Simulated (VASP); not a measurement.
# Ge2N3 (R-3c) in VASP: single point with PBE

Aim: the single point of Ge2N3 with PBE.

All numbers are computed with VASP 6.6.1; they aren't measurements. Logs are shortened: lines on timing, memory, paths and dates and some standing lists are left out, and cuts for length are marked.

## 1. The cell of the first run

It takes space group R-3c (No. 167, trigonal). The conventional cell has a = 5.057 Å, b = 5.057 Å, c = 13.651 Å, α = 90.00°, β = 90.00°, γ = 120.00°. Within 2.6 Å of Ge (site symmetry 3) lie 6 N at 1.95 to 2.11 Å. Within 2.9 Å of N (site symmetry 2) lie 4 Ge at 1.95 to 2.11 Å and 8 N at 2.64 to 2.88 Å.

## 2. Single point, PBE

INCAR reads:

```
SYSTEM = Ge2N3
ALGO = Normal
EDIFF = 1E-6
ENCUT = 600
GGA = PE
GGA_COMPAT = .FALSE.
ISIF = 2
ISMEAR = 0
LASPH = .TRUE.
LCHARG = .FALSE.
LREAL = .FALSE.
LWAVE = .FALSE.
NBANDS = 54
NELM = 120
PREC = Accurate
SIGMA = 0.1
```

KPOINTS reads:

```
k-points
0
G
  12 12 12
  0 0 0
```

POSCAR reads:

```
Ge2N3
1.0
    2.5286224984      1.4599008801      4.5502560965
   -2.5286224984      1.4599008801      4.5502560965
    0.0000000000     -2.9198017603      4.5502560965
Ge N
4 6
Direct
    0.3562849050      0.3562849050      0.3562849050
    0.1437150950      0.1437150950      0.1437150950
    0.6437150950      0.6437150950      0.6437150950
    0.8562849050      0.8562849050      0.8562849050
    0.5516078969      0.9483921031      0.2500000000
    0.2500000000      0.5516078969      0.9483921031
    0.9483921031      0.2500000000      0.5516078969
    0.4483921031      0.0516078969      0.7500000000
    0.7500000000      0.4483921031      0.0516078969
    0.0516078969      0.7500000000      0.4483921031
```

Potentials or basis: VASP PAW PBE potentials, release 64 (Ge_d, N).

Command:

```bash
$ cat potpaw_PBE.64/Ge_d/POTCAR potpaw_PBE.64/N/POTCAR > POTCAR
$ mpirun -np 1 vasp_std > vasp.out
```

OUTCAR:

```text
SYSTEM = Ge2N3
   EDIFF = 1E-6
   ENCUT = 600
   GGA = PE
   ISIF = 2
   ISMEAR = 0
   LASPH = .TRUE.
   LREAL = .FALSE.
   NELM = 120
   PREC = Accurate

 ion  position               nearest neighbor table
   1  0.356  0.356  0.356-   9 1.95  10 1.95   8 1.95   7 2.11   5 2.11   6 2.11   2 2.90
   2  0.144  0.144  0.144-  10 1.95   9 1.95   8 1.95   6 2.11   5 2.11   7 2.11   1 2.90
   3  0.644  0.644  0.644-   6 1.95   7 1.95   5 1.95  10 2.11   8 2.11   9 2.11   4 2.90
   4  0.856  0.856  0.856-   7 1.95   6 1.95   5 1.95   9 2.11   8 2.11  10 2.11   3 2.90
   5  0.552  0.948  0.250-   3 1.95   4 1.95   1 2.11   2 2.11
   6  0.250  0.552  0.948-   3 1.95   4 1.95   2 2.11   1 2.11
   7  0.948  0.250  0.552-   4 1.95   3 1.95   1 2.11   2 2.11
   8  0.448  0.052  0.750-   1 1.95   2 1.95   3 2.11   4 2.11
   9  0.750  0.448  0.052-   1 1.95   2 1.95   4 2.11   3 2.11
  10  0.052  0.750  0.448-   2 1.95   1 1.95   3 2.11   4 2.11

  LATTYP: Found a trigonal (rhomboedric) cell.
 ALAT       =     5.4064843348
 COS(alpha) =     0.5625100376

  Lattice vectors:

 A1 = (   2.5286224984,   1.4599008801,   4.5502560965)
 A2 = (  -2.5286224984,   1.4599008801,   4.5502560965)
 A3 = (   0.0000000000,  -2.9198017603,   4.5502560965)

Analysis of symmetry for initial positions (statically):
=====================================================================
 Subroutine PRICEL returns:
 Original cell was already a primitive cell.

 Routine SETGRP: Setting up the symmetry group for a
 trigonal (rhombohedral) supercell.

 Subroutine GETGRP returns: Found 12 space group operations
 (whereof  6 operations were pure point group operations)
 out of a pool of 12 trial point group operations.

The static configuration has the point symmetry S_6 .
 The point group associated with its full space group is D_3d.

Analysis of symmetry for dynamics (positions and initial velocities):
=====================================================================
 Subroutine PRICEL returns:
 Original cell was already a primitive cell.

 Routine SETGRP: Setting up the symmetry group for a
 trigonal (rhombohedral) supercell.

 Subroutine GETGRP returns: Found 12 space group operations
 (whereof  6 operations were pure point group operations)
 out of a pool of 12 trial point group operations.

The dynamic configuration has the point symmetry S_6 .
 The point group associated with its full space group is D_3d.

 Subroutine INISYM returns: Found 12 space group operations
 (whereof  6 operations are pure point group operations),
 and found     1 'primitive' translations

----------------------------------------------------------------------------------------

                                     Primitive cell

  volume of cell :     100.7847

  direct lattice vectors                    reciprocal lattice vectors
     2.528622498  1.459900880  4.550256097     0.197736119  0.114163002  0.073255950
    -2.528622498  1.459900880  4.550256097    -0.197736119  0.114163002  0.073255950
     0.000000000 -2.919801760  4.550256097     0.000000000 -0.228326003  0.073255950

  length of vectors
     5.406484335  5.406484335  5.406484335     0.239789904  0.239789904  0.239789904

  position of ions in fractional coordinates (direct lattice)
     0.356284905  0.356284905  0.356284905
     0.143715095  0.143715095  0.143715095
     0.643715095  0.643715095  0.643715095
     0.856284905  0.856284905  0.856284905
     0.551607897  0.948392103  0.250000000
     0.250000000  0.551607897  0.948392103
     0.948392103  0.250000000  0.551607897
     0.448392103  0.051607897  0.750000000
     0.750000000  0.448392103  0.051607897
     0.051607897  0.750000000  0.448392103

  ion indices of the primitive-cell ions
   primitive index   ion index
                 1           1
                 2           2
                 3           3
                 4           4
                 5           5
                 6           6
                 7           7
                 8           8
                 9           9
                10          10

----------------------------------------------------------------------------------------

 KPOINTS: k-points

Automatic generation of k-mesh.
 Grid dimensions read from file:
 generate k-points for:   12   12   12

 Generating k-lattice:

  Cartesian coordinates                     Fractional coordinates (reciprocal lattice)
     0.016478010  0.009513583  0.006104663     0.083333333  0.000000000  0.000000000
    -0.016478010  0.009513583  0.006104663     0.000000000  0.083333333  0.000000000
     0.000000000 -0.019027167  0.006104663     0.000000000  0.000000000  0.083333333

  Length of vectors
     0.019982492  0.019982492  0.019982492

  Shift w.r.t. Gamma in fractional coordinates (k-lattice)
     0.000000000  0.000000000  0.000000000

 Subroutine IBZKPT returns following result:
 ===========================================

 Found    189 irreducible k-points:

 Following reciprocal coordinates:
            Coordinates               Weight
  0.000000  0.000000  0.000000      1.000000
  0.083333  0.000000 -0.000000      6.000000
  0.166667  0.000000 -0.000000      6.000000
  0.250000  0.000000  0.000000      6.000000
  0.333333  0.000000 -0.000000      6.000000
  0.416667  0.000000  0.000000      6.000000
[... 16 lines left out ...]
  0.500000  0.166667 -0.000000     12.000000
 -0.416667  0.166667 -0.000000     12.000000
 [... further k-points ...]
   k-points           NKPTS =    189   k-points in BZ     NKDIM =    189   number of bands    NBANDS=     54
   number of dos      NEDOS =    301   number of ions     NIONS =     10
   total plane-waves  NPLWV = 110592
   dimension x,y,z NGX =    48 NGY =   48 NGZ =   48
   dimension x,y,z NGXF=    96 NGYF=   96 NGZF=   96
   ions per type =               4   6
   NGX,Y,Z   is equivalent  to a cutoff of  14.76, 14.76, 14.76 a.u.
   NGXF,Y,Z  is equivalent  to a cutoff of  29.52, 29.52, 29.52 a.u.
 SYSTEM =  Ge2N3
   PREC   = accura    normal or accurate (medium, high low for compatibility)
   ISTART =      0    job   : 0-new  1-cont  2-samecut
   ICHARG =      2    charge: 1-file 2-atom 10-const
   ISPIN  =      1    spin polarized calculation?
   LNONCOLLINEAR =      F non collinear calculations
   LSORBIT =      F    spin-orbit coupling
   LASPH  =      T    aspherical Exc in radial PAW
   ENCUT  =  600.0 eV  44.10 Ry    6.64 a.u.  10.80 10.80 10.80*2*pi/ulx,y,z
   NELM   =    120;   NELMIN=  2; NELMDL= -5     # of ELM steps
   EDIFF  = 0.1E-05   stopping-criterion for ELM
   LREAL  =      F    real-space projection
   EDIFFG = 0.1E-04   stopping-criterion for IOM
   NSW    =      0    number of steps for IOM
   IBRION =     -1    ionic relax: 0-MD 1-quasi-New 2-CG
   NFREE  =      0    steps in history (QN), initial steepest desc. (CG)
   ISIF   =      2    stress and relaxation
   ISYM   =      2    0-nonsym 1-usesym 2-fastsym
   POTIM  = 0.5000    time-step for ionic-motion
   TEBEG  =    0.0;   TEEND  =   0.0 temperature during run
   PSTRESS=    0.0 pullay stress
   NELECT =      86.0000    total number of electrons
   NUPDOWN=      -1.0000    fix difference up-down
   EMIN   =  10.00;   EMAX   =-10.00  energy-range for DOS
   EFERMI =   0.00;   METHOD = LEGACY
   ISMEAR =     0;   SIGMA  =   0.10  broadening in eV -4-tet -1-fermi 0-gaus
   EFERMI_NEDOS =   21; number of points for ismear=-14 and -15
   IALGO  =     38    algorithm
   IMIX   =      4    mixing-type and parameters
     AMIX     =   0.40;   BMIX     =  1.00
     AMIX_MAG =   1.60;   BMIX_MAG =  1.00
  volume/ion in A,a.u.               =      10.08        68.01
  Fermi-wavevector in a.u.,A,eV,Ry     =   1.552778  2.934326 32.805292  2.411121
  Thomas-Fermi vector in A             =   2.657105
   LORBIT       =      0    0 simple, 1 ext, 2 COOP (PROOUT), +10 PAW based schemes
   GGA     = PE    functional components
   LHFCALC =     F    Hartree Fock is set to
   AEXX    =    0.0000 exact exchange contribution
   IVDW    =     0    specifies the selected vdW correction
   LEPSILON=     F    determine dielectric tensor
   LRPA    =     F    only Hartree local field effects (RPA)
 non-spin polarized calculation
 Gauss-broadening in eV      SIGMA  =   0.10
  energy-cutoff  :      600.00
  volume of cell :      100.78
 maximum number of plane-waves:      3384
 NGX is ok and might be reduce to    48
   NGX = 21   NGY = 21   NGZ = 21

 number of electron      86.0000008 magnetization

 Free energy of the ion-electron system (eV)
  ---------------------------------------------------
  ext. energy  EPLUGINS =         0.00000000
  ---------------------------------------------------
  free energy    TOTEN  =       -62.99120720 eV

  energy without entropy =      -62.94892337  energy(sigma->0) =      -62.97006528

 E-fermi :   6.5649     XC(G=0): -12.2906

 val. band max:        6.5612521003   @ k =   0.2500   0.2500   0.2500
 cond. band min:       6.5650058625   @ k =   0.4167   0.4167   0.3333
 fundamental gap:      0.0037537622
 Fermi energy:         6.5648959184

 k-point     1 :       0.0000    0.0000    0.0000
  band No.  band energies     occupation
      1     -17.3242      2.00000
      2     -17.3242      2.00000
      3     -17.2458      2.00000
      4     -17.2458      2.00000
      5     -17.2276      2.00000
      6     -17.2276      2.00000
[... 46 lines left out ...]
     53      15.4635      0.00000
     54      15.7443      0.00000

 k-point     2 :       0.0833    0.0000   -0.0000
  band No.  band energies     occupation
      1     -17.3243      2.00000
      2     -17.3233      2.00000
      3     -17.2448      2.00000
      4     -17.2447      2.00000
      5     -17.2338      2.00000
      6     -17.2285      2.00000
[... 46 lines left out ...]
     53      15.5958      0.00000
     54      15.7835      0.00000

 k-point     3 :       0.1667    0.0000   -0.0000
  band No.  band energies     occupation
      1     -17.3238      2.00000
      2     -17.3203      2.00000
      3     -17.2467      2.00000
      4     -17.2462      2.00000
      5     -17.2414      2.00000
      6     -17.2266      2.00000
[... 46 lines left out ...]
     53      15.8112      0.00000
     54      15.8195      0.00000
[... 1084 lines left out ...]
 k-point    23 :       0.5000    0.1667   -0.0000
  band No.  band energies     occupation
      1     -17.3204      2.00000
      2     -17.2989      2.00000
      3     -17.2835      2.00000
      4     -17.2731      2.00000
      5     -17.2259      2.00000
      6     -17.2175      2.00000
[... 46 lines left out ...]
     53      16.1285      0.00000
     54      16.5822      0.00000

 k-point    24 :      -0.4167    0.1667   -0.0000
  band No.  band energies     occupation
      1     -17.3114      2.00000
      2     -17.3077      2.00000
      3     -17.2890      2.00000
      4     -17.2674      2.00000
      5     -17.2260      2.00000
      6     -17.2162      2.00000
[... 46 lines left out ...]
     53      16.2637      0.00000
     54      16.6530      0.00000

 [... further k-points ...]
[... 5 lines left out ...]
  --------------------------------------------------------------------------------------
  -------------------------------------------------------------------------------------
  Total       -0.1102368     -0.1102368     -0.0591600      0.0000000      0.0000000      0.0000000
  in kB       -1.7524382     -1.7524382     -0.9404692      0.0000000      0.0000000      0.0000000
  external PRESSURE =      -1.4817818 kB  Pullay stress =       0.0000000 kB

 VOLUME and BASIS-vectors are now :
 -----------------------------------------------------------------------------
  energy-cutoff  :      600.00
  volume of cell :      100.78
      direct lattice vectors                 reciprocal lattice vectors
     2.528622498  1.459900880  4.550256097     0.197736119  0.114163002  0.073255950
    -2.528622498  1.459900880  4.550256097    -0.197736119  0.114163002  0.073255950
     0.000000000 -2.919801760  4.550256097     0.000000000 -0.228326003  0.073255950

 POSITION                                       TOTAL-FORCE (eV/Angst)
 -----------------------------------------------------------------------------------
      0.00000     -0.00000      4.86356         0.000000     -0.000000      0.028353
      0.00000     -0.00000      1.96182         0.000000      0.000000     -0.028353
      0.00000     -0.00000      8.78721         0.000000      0.000000     -0.028353
      0.00000     -0.00000     11.68895         0.000000     -0.000000      0.028353
     -1.00332      1.45990      7.96295         0.018771      0.000000     -0.000000
     -0.76265     -1.59885      7.96295        -0.009385      0.016256     -0.000000
      1.76597      0.13895      7.96295        -0.009385     -0.016256     -0.000000
      1.00332     -1.45990      5.68782        -0.018771     -0.000000     -0.000000
      0.76265      1.59885      5.68782         0.009385     -0.016256     -0.000000
     -1.76597     -0.13895      5.68782         0.009385      0.016256     -0.000000
 -----------------------------------------------------------------------------------
    total drift:                               -0.000000      0.000000      0.000000

  FREE ENERGIE OF THE ION-ELECTRON SYSTEM (eV)
  ---------------------------------------------------
  free  energy   TOTEN  =       -62.9912071984 eV

  energy  without entropy=      -62.9489233673  energy(sigma->0) =      -62.97006528
```

Wall time 60 min (1 thread of Oxide Virtual Turin-like, shared host); peak memory 0.92 GiB.

Results:

```yaml
Free_energy: -62.9912 eV
Pressure: -0.1 GPa
Largest_force: 0.028 eV/Å
Band_gap_on_the_k_mesh: zero (bands 43 and 44 overlap by 0.60 eV)
```

Forces in eV/Å, atoms in the order of the input:
```
Ge   0.000  0.000  0.028
Ge   0.000  0.000 -0.028
Ge   0.000  0.000 -0.028
Ge   0.000  0.000  0.028
N    0.019  0.000  0.000
N   -0.009  0.016  0.000
N   -0.009 -0.016  0.000
N   -0.019  0.000  0.000
N    0.009 -0.016  0.000
N    0.009  0.016  0.000
```

Stress tensor (GPa, compression positive):
```
-0.18  0.00  0.00
 0.00 -0.18  0.00
 0.00  0.00 -0.09
```
